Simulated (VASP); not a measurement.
# Sc3Al (Im-3m) in VASP: notebook

The runs below take Sc3Al through single point, with PBE.

Program: VASP 6.6.1. These are calculated values, not measurements. Logs are shortened: lines on timing, memory, paths and dates and some standing lists are left out, and cuts for length are marked.

**1. The cell of the first run**

Symmetry: Im-3m, No. 229, cubic system. The conventional cell has a = 5.760 Å, b = 5.760 Å, c = 5.760 Å, α = 90.00°, β = 90.00°, γ = 90.00°. Within 3.8 Å of Sc (site symmetry 4/mmm) lie 4 Sc at 2.88 Å and 2 Al at 2.88 Å. Within 3.8 Å of Al (site symmetry m-3m) lie 6 Sc at 2.88 Å.

The cell was generated, and may not be a known phase.

**2. Single point, PBE, collinear spin**

INCAR

```
ALGO = Normal
EDIFF = 1E-6
ENCUT = 500
GGA = PE
GGA_COMPAT = F
ISIF = 2
ISMEAR = 0
ISPIN = 2
LASPH = T
LCHARG = T
LELF = T
LMAXMIX = 4
LORBIT = 11
LREAL = F
LVHAR = T
LWAVE = F
MAGMOM = 1 1 1 0
NBANDS = 30
NELM = 200
PREC = Accurate
SIGMA = 0.1
```

KPOINTS

```
k-points
0
Gamma
  4 4 4
```

POSCAR

```
Sc3Al
1.0
   -2.8799230513      2.8799230513      2.8799230513
    2.8799230513     -2.8799230513      2.8799230513
    2.8799230513      2.8799230513     -2.8799230513
Sc Al
3 1
Direct
    0.0000000000      0.5000000000      0.5000000000
    0.5000000000      0.0000000000      0.5000000000
    0.5000000000      0.5000000000      0.0000000000
    0.0000000000      0.0000000000      0.0000000000
```

Potentials or basis: VASP PAW PBE potentials, release 64 (Sc_sv, Al).

On the command line:

```console
> cat potpaw_PBE.64/Sc_sv/POTCAR potpaw_PBE.64/Al/POTCAR > POTCAR
> mpirun -np 1 vasp_std > vasp.out
```

OUTCAR:

```text
EDIFF = 1E-6
   ENCUT = 500
   GGA = PE
   ISIF = 2
   ISMEAR = 0
   ISPIN = 2
   LASPH = T
   LORBIT = 11
   LREAL = F
   NELM = 200
   PREC = Accurate

 ion  position               nearest neighbor table
   1  0.000  0.500  0.500-   2 2.88   3 2.88   4 2.88   4 2.88   3 2.88   2 2.88
   2  0.500  0.000  0.500-   1 2.88   3 2.88   4 2.88   3 2.88   4 2.88   1 2.88
   3  0.500  0.500  0.000-   1 2.88   2 2.88   4 2.88   2 2.88   1 2.88   4 2.88
   4  0.000  0.000  0.000-   1 2.88   2 2.88   3 2.88   1 2.88   2 2.88   3 2.88

  LATTYP: Found a body centered cubic cell.
 ALAT       =     5.7598461026

  Lattice vectors:

 A1 = (  -2.8799230513,   2.8799230513,   2.8799230513)
 A2 = (   2.8799230513,  -2.8799230513,   2.8799230513)
 A3 = (   2.8799230513,   2.8799230513,  -2.8799230513)

Analysis of symmetry for initial positions (statically):
=====================================================================
 Subroutine PRICEL returns:
 Original cell was already a primitive cell.

 Routine SETGRP: Setting up the symmetry group for a
 body centered cubic supercell.

 Subroutine GETGRP returns: Found 48 space group operations
 (whereof 48 operations were pure point group operations)
 out of a pool of 48 trial point group operations.

The static configuration has the point symmetry O_h .

Analysis of symmetry for dynamics (positions and initial velocities):
=====================================================================
 Subroutine PRICEL returns:
 Original cell was already a primitive cell.

 Routine SETGRP: Setting up the symmetry group for a
 body centered cubic supercell.

 Subroutine GETGRP returns: Found 48 space group operations
 (whereof 48 operations were pure point group operations)
 out of a pool of 48 trial point group operations.

The dynamic configuration has the point symmetry O_h .

Analysis of structural, dynamic, and magnetic symmetry:
=====================================================================
 Subroutine PRICEL returns:
 Original cell was already a primitive cell.

 Routine SETGRP: Setting up the symmetry group for a
 body centered cubic supercell.

 Subroutine GETGRP returns: Found 48 space group operations
 (whereof 48 operations were pure point group operations)
 out of a pool of 48 trial point group operations.

The overall configuration has the point symmetry O_h .

 Subroutine INISYM returns: Found 48 space group operations
 (whereof 48 operations are pure point group operations),
 and found     1 'primitive' translations

----------------------------------------------------------------------------------------

                                     Primitive cell

  volume of cell :      95.5438

  direct lattice vectors                    reciprocal lattice vectors
    -2.879923051  2.879923051  2.879923051     0.000000000  0.173615750  0.173615750
     2.879923051 -2.879923051  2.879923051     0.173615750  0.000000000  0.173615750
     2.879923051  2.879923051 -2.879923051     0.173615750  0.173615750  0.000000000

  length of vectors
     4.988173047  4.988173047  4.988173047     0.245529748  0.245529748  0.245529748

  position of ions in fractional coordinates (direct lattice)
     0.000000000  0.500000000  0.500000000
     0.500000000  0.000000000  0.500000000
     0.500000000  0.500000000  0.000000000
     0.000000000  0.000000000  0.000000000

  ion indices of the primitive-cell ions
   primitive index   ion index
                 1           1
                 2           2
                 3           3
                 4           4

----------------------------------------------------------------------------------------

 KPOINTS: k-points

Automatic generation of k-mesh.
 Grid dimensions read from file:
 generate k-points for:    4    4    4

 Generating k-lattice:

  Cartesian coordinates                     Fractional coordinates (reciprocal lattice)
     0.000000000  0.043403937  0.043403937     0.250000000  0.000000000  0.000000000
     0.043403937  0.000000000  0.043403937     0.000000000  0.250000000  0.000000000
     0.043403937  0.043403937  0.000000000     0.000000000  0.000000000  0.250000000

  Length of vectors
     0.061382437  0.061382437  0.061382437

  Shift w.r.t. Gamma in fractional coordinates (k-lattice)
     0.000000000  0.000000000  0.000000000

 Subroutine IBZKPT returns following result:
 ===========================================

 Found      8 irreducible k-points:

 Following reciprocal coordinates:
            Coordinates               Weight
  0.000000  0.000000  0.000000      1.000000
  0.250000  0.000000  0.000000     12.000000
  0.500000  0.000000  0.000000      6.000000
  0.250000  0.250000  0.000000     24.000000
  0.250000  0.250000  0.250000      2.000000
 -0.250000  0.250000  0.250000      6.000000
  0.500000  0.500000  0.250000     12.000000
  0.500000  0.500000  0.500000      1.000000
   k-points           NKPTS =      8   k-points in BZ     NKDIM =      8   number of bands    NBANDS=     30
   number of dos      NEDOS =    301   number of ions     NIONS =      4
   total plane-waves  NPLWV =  46656
   dimension x,y,z NGX =    36 NGY =   36 NGZ =   36
   dimension x,y,z NGXF=    72 NGYF=   72 NGZF=   72
   ions per type =               3   1
   NGX,Y,Z   is equivalent  to a cutoff of  12.00, 12.00, 12.00 a.u.
   NGXF,Y,Z  is equivalent  to a cutoff of  24.00, 24.00, 24.00 a.u.
 SYSTEM =  unknown system
   PREC   = accura    normal or accurate (medium, high low for compatibility)
   ISTART =      0    job   : 0-new  1-cont  2-samecut
   ICHARG =      2    charge: 1-file 2-atom 10-const
   ISPIN  =      2    spin polarized calculation?
   LNONCOLLINEAR =      F non collinear calculations
   LSORBIT =      F    spin-orbit coupling
   LASPH  =      T    aspherical Exc in radial PAW
   ENCUT  =  500.0 eV  36.75 Ry    6.06 a.u.   9.09  9.09  9.09*2*pi/ulx,y,z
   NELM   =    200;   NELMIN=  2; NELMDL= -5     # of ELM steps
   EDIFF  = 0.1E-05   stopping-criterion for ELM
   LREAL  =      F    real-space projection
   EDIFFG = 0.1E-04   stopping-criterion for IOM
   NSW    =      0    number of steps for IOM
   IBRION =     -1    ionic relax: 0-MD 1-quasi-New 2-CG
   NFREE  =      0    steps in history (QN), initial steepest desc. (CG)
   ISIF   =      2    stress and relaxation
   ISYM   =      2    0-nonsym 1-usesym 2-fastsym
   POTIM  = 0.5000    time-step for ionic-motion
   TEBEG  =    0.0;   TEEND  =   0.0 temperature during run
   PSTRESS=    0.0 pullay stress
   NELECT =      36.0000    total number of electrons
   NUPDOWN=      -1.0000    fix difference up-down
   EMIN   =  10.00;   EMAX   =-10.00  energy-range for DOS
   EFERMI =   0.00;   METHOD = LEGACY
   ISMEAR =     0;   SIGMA  =   0.10  broadening in eV -4-tet -1-fermi 0-gaus
   EFERMI_NEDOS =   21; number of points for ismear=-14 and -15
   IALGO  =     38    algorithm
   IMIX   =      4    mixing-type and parameters
     AMIX     =   0.40;   BMIX     =  1.00
     AMIX_MAG =   1.60;   BMIX_MAG =  1.00
  volume/ion in A,a.u.               =      23.89       161.19
  Fermi-wavevector in a.u.,A,eV,Ry     =   1.182428  2.234465 19.022802  1.398136
  Thomas-Fermi vector in A             =   2.318683
   LORBIT       =     11    0 simple, 1 ext, 2 COOP (PROOUT), +10 PAW based schemes
   GGA     = PE    functional components
   LHFCALC =     F    Hartree Fock is set to
   AEXX    =    0.0000 exact exchange contribution
   IVDW    =     0    specifies the selected vdW correction
   LEPSILON=     F    determine dielectric tensor
   LRPA    =     F    only Hartree local field effects (RPA)
 spin polarized calculation
 Gauss-broadening in eV      SIGMA  =   0.10
  energy-cutoff  :      500.00
  volume of cell :       95.54
 maximum number of plane-waves:      2491
   NGX = 19   NGY = 19   NGZ = 19

 number of electron      36.0000019 magnetization       2.8800342

 Free energy of the ion-electron system (eV)
  ---------------------------------------------------
  ext. energy  EPLUGINS =         0.00000000
  ---------------------------------------------------
  free energy    TOTEN  =       -20.58725009 eV

  energy without entropy =      -20.57123143  energy(sigma->0) =      -20.57924076

 E-fermi :   4.1343     XC(G=0):  -9.6270

 val. band max:        4.1162949585   @ k =   0.5000   0.5000   0.2500
 cond. band min:       4.1551099718   @ k =   0.5000   0.0000   0.0000
 fundamental gap:      0.0388150133
 Fermi energy:         4.1342755407

 spin component 1

 k-point     1 :       0.0000    0.0000    0.0000
  band No.  band energies     occupation
      1     -45.6584      1.00000
      2     -45.5242      1.00000
      3     -45.5242      1.00000
      4     -24.6424      1.00000
      5     -24.6424      1.00000
      6     -24.6424      1.00000
[... 253 lines left out ...]
     29       7.4586      0.00000
     30       7.4586      0.00000
 Fermi energy:         4.1342755407

 spin component 2

 k-point     1 :       0.0000    0.0000    0.0000
  band No.  band energies     occupation
      1     -45.1495      1.00000
      2     -45.0235      1.00000
      3     -45.0235      1.00000
      4     -24.0502      1.00000
      5     -24.0502      1.00000
      6     -24.0502      1.00000
[... 253 lines left out ...]
     29       7.8005      0.00000
     30       7.8005      0.00000

------------------------ aborting loop because EDIFF is reached ----------------------------------------

  FORCE on cell =-STRESS in cart. coord.  units (eV):
  Direction    XX          YY          ZZ          XY          YZ          ZX
  --------------------------------------------------------------------------------------
  -------------------------------------------------------------------------------------
  Total        0.2528949      0.2528949      0.2528949      0.0000000      0.0000000      0.0000000
  in kB        4.2408021      4.2408021      4.2408021      0.0000000      0.0000000      0.0000000
  external PRESSURE =       4.2408021 kB  Pullay stress =       0.0000000 kB

 VOLUME and BASIS-vectors are now :
 -----------------------------------------------------------------------------
  energy-cutoff  :      500.00
  volume of cell :       95.54
      direct lattice vectors                 reciprocal lattice vectors
    -2.879923051  2.879923051  2.879923051     0.000000000  0.173615750  0.173615750
     2.879923051 -2.879923051  2.879923051     0.173615750  0.000000000  0.173615750
     2.879923051  2.879923051 -2.879923051     0.173615750  0.173615750  0.000000000

 POSITION                                       TOTAL-FORCE (eV/Angst)
 -----------------------------------------------------------------------------------
      2.87992      0.00000      0.00000         0.000000      0.000000      0.000000
      0.00000      2.87992      0.00000         0.000000     -0.000000     -0.000000
      0.00000      0.00000      2.87992        -0.000000      0.000000      0.000000
      0.00000      0.00000      0.00000        -0.000000      0.000000      0.000000
 -----------------------------------------------------------------------------------
    total drift:                                0.000000      0.000000     -0.000000

  FREE ENERGIE OF THE ION-ELECTRON SYSTEM (eV)
  ---------------------------------------------------
  free  energy   TOTEN  =       -20.5872500930 eV

  energy  without entropy=      -20.5712314250  energy(sigma->0) =      -20.57924076

 total charge

# of ion       s       p       d       tot
------------------------------------------
    1        2.249   6.071   1.187   9.507
    2        2.249   6.071   1.187   9.507
    3        2.249   6.071   1.187   9.507
    4        0.474   0.342   0.000   0.816
--------------------------------------------------
tot          7.221  18.556   3.561  29.337

 magnetization (x)

# of ion       s       p       d       tot
------------------------------------------
    1        0.048   0.035   0.598   0.681
    2        0.048   0.035   0.598   0.681
    3        0.048   0.035   0.598   0.681
    4        0.003   0.004   0.000   0.007
--------------------------------------------------
tot          0.146   0.110   1.795   2.051
```

It took 43 s on 1 thread of Intel Xeon (Emerald Rapids), shared host; peak memory 0.25 GiB.

Results:

```yaml
Free_energy: -20.5873 eV
Pressure: 0.4 GPa
Net_moment: 2.88 μB per cell
Site_moments: Sc +0.68; Al +0.01 μB
Valence_electrons_inside_the_program's_atomic_spheres: Sc 9.51; Al 0.82
```

Caveat: the k points lie up to 0.39 Å⁻¹ apart.

**3. Single point, PBE**

This run uses another cell than the first one, of 20.49 Å³/atom.

INCAR

```
  PREC = Accurate
  ENCUT = 500
  EDIFF = 1E-6
  ISMEAR = 0
  SIGMA = 0.1
  LREAL = False
  LASPH = True
  NELM = 120
  ALGO = Normal
  ISIF = 2
  LWAVE = False
  LCHARG = False
  GGA = PE
  NBANDS = 26
  GGA_COMPAT = False
```

KPOINTS

```
regular mesh
0
Gamma
  4 4 4
```

POSCAR

```
Sc3Al
1.0
   -2.7365666500      2.7365666500      2.7365666500
    2.7365666500     -2.7365666500      2.7365666500
    2.7365666500      2.7365666500     -2.7365666500
Sc Al
3 1
Direct
    0.0000000000      0.5000000000      0.5000000000
    0.5000000000      0.0000000000      0.5000000000
    0.5000000000      0.5000000000      0.0000000000
    0.0000000000      0.0000000000      0.0000000000
```

Potentials or basis: VASP PAW PBE potentials, release 64 (Sc_sv, Al).

On the command line:

```console
> cat potpaw_PBE.64/Sc_sv/POTCAR potpaw_PBE.64/Al/POTCAR > POTCAR
> mpirun -np 1 vasp_std > vasp.out
```

Run time: 22 s. Hardware: 1 thread of Intel Xeon 8481C, shared host; peak memory 0.2 GiB.

Results (log left out):

```
Free energy            : -20.0917 eV
Pressure               : 8.7 GPa
Band gap on the k mesh : zero (bands 18 and 19 overlap by 1.33 eV)
```

Levels at points of the mesh, in eV from the Fermi level:
```
           k point  band 16  band 17  band 18  band 19  band 20  band 21  band 22  band 23
(0.00, 0.00, 0.00)    -1.75    -0.86    -0.36    -0.36     1.54     1.54     1.54     2.64
(0.50, 0.00, 0.00)    -0.78    -0.22    -0.19     0.47     0.79     1.08     1.58     1.67
(0.50, 0.50, 0.50)    -1.42    -1.17    -1.17    -0.15    -0.15    -0.15    -0.02     2.30
```

Caveat: the k points lie up to 0.41 Å⁻¹ apart, too coarse for converged energies and pressures of a metal.

The gap in the log of VASP goes by the Fermi energy; the results here count the filled bands.